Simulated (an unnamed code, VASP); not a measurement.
# HfSi2N2: VASP beside the unnamed code

INCAR

```
PREC = Accurate
ENCUT = 600
EDIFF = 1E-7
ISMEAR = 0
SIGMA = 0.1
LREAL = False
LASPH = True
NELM = 80
ALGO = Normal
ISIF = 3
LWAVE = False
LCHARG = False
GGA = PE
IBRION = 2
NSW = 90
EDIFFG = -0.04
```

File KPOINTS:

```
Automatic mesh
0
Gamma
  6 6 4
```

File POSCAR:

```
HfSi2N2
1.0
    3.6668115400      0.0000000000      0.0000000000
   -1.8334057700      3.1755519400      0.0000000000
    0.0000000000      0.0000000000      6.2927581500
Hf Si N
1 2 2
Direct
    0.0000000000      0.0000000000      0.0000000000
    0.6666666700      0.3333333300      0.7315714400
    0.3333333300      0.6666666700      0.2684285600
    0.6666666700      0.3333333300      0.3696880300
    0.3333333300      0.6666666700      0.6303119700
```

Input for the unnamed code:

```yaml
crystal:
  lattice:
    - [3.66681154, 0.0, 0.0]
    - [-1.83340577, 3.17555194, 0.0]
    - [0.0, 0.0, 6.29275815]
  atoms:
    - { symbol: Hf, position: [0.0, 0.0, 0.0] }
    - { symbol: Si, position: [0.66666667, 0.33333333, 0.73157144] }
    - { symbol: Si, position: [0.33333333, 0.66666667, 0.26842856] }
    - { symbol: "N", position: [0.66666667, 0.33333333, 0.36968803] }
    - { symbol: "N", position: [0.33333333, 0.66666667, 0.63031197] }
basis:
  ecutwfc: 420
kpoints:
  mp_grid: { grid: [6, 6, 4] }
hamiltonian:
  xc: pbe
scf:
  occupations: { method: gaussian, width: 0.1 }
  lower_state_search: "off"
output:
  forces: true
  stress: true
  eigenvalues: true
relax:
  adjacent_minimum: "off"
  f_tol: 0.04
  max_steps: 70
  cell: { stress_tol: 0.4 }
```

Change from the starting cell: species swapped into the BaCd2P2 type (P-3m1, No. 164).

Alike in both runs: task relaxation of cell and atoms; functional PBE; k mesh 6 × 6 × 4; occupations gaussian, width 0.1 eV; no spin polarisation.

|  | VASP | unnamed code |
| --- | --- | --- |
| version | VASP 6.6.1 | unnamed code |
| potentials or method | VASP PAW PBE potentials, release 64 (Hf_pv, Si, N) | scalar-relativistic, plane waves, PAW |
| plane-wave cutoff (eV) | 600 | 420 |
| valence electrons in the cell | 28 | 44 |

|  | VASP | unnamed code | unnamed code less VASP |
| --- | --- | --- | --- |
| gap on the k mesh at the Fermi level, each at its own relaxed structure (eV) | none | none | - |
| relaxed volume (Å³/atom) | 13.03 | 14.47 | +1.443 |
| relaxed length of the cell vector where the two differ most in proportion (Å) | 8.841 | 9.910 | +1.0687 |

A gap of «none» marks a metal or a gap that the smearing closes. One of these differences is far larger than is usual between the two programs; its cause wasn't traced. VASP's potentials hold 28 valence electrons a cell and the unnamed code's 44, so a difference there can come from the potentials and not from the codes.

Spin-orbit coupling is off throughout.

Cost of the runs:

|  | VASP | unnamed code |
| --- | --- | --- |
| wall time | not given | 233 s |
| run on | 1 core | 1 thread |
| processor | Intel Xeon Platinum 8559C (Emerald Rapids) | Intel Xeon at 2.5 GHz (Skylake/Cascade Lake) |
| launch command | `mpirun -np 1 vasp_std > vasp.out` | `dft run input.yaml --threads 1 --pin off --max-ram 2560MiB --backend cpu --events-out ev --progress --plain --runs-dir out` |

Each run was timed once on a host shared with other jobs, which can slow it. The unnamed code's time covers its whole relaxation, of 27 steps. The unnamed code was a development build. These times show the scale of the cost.
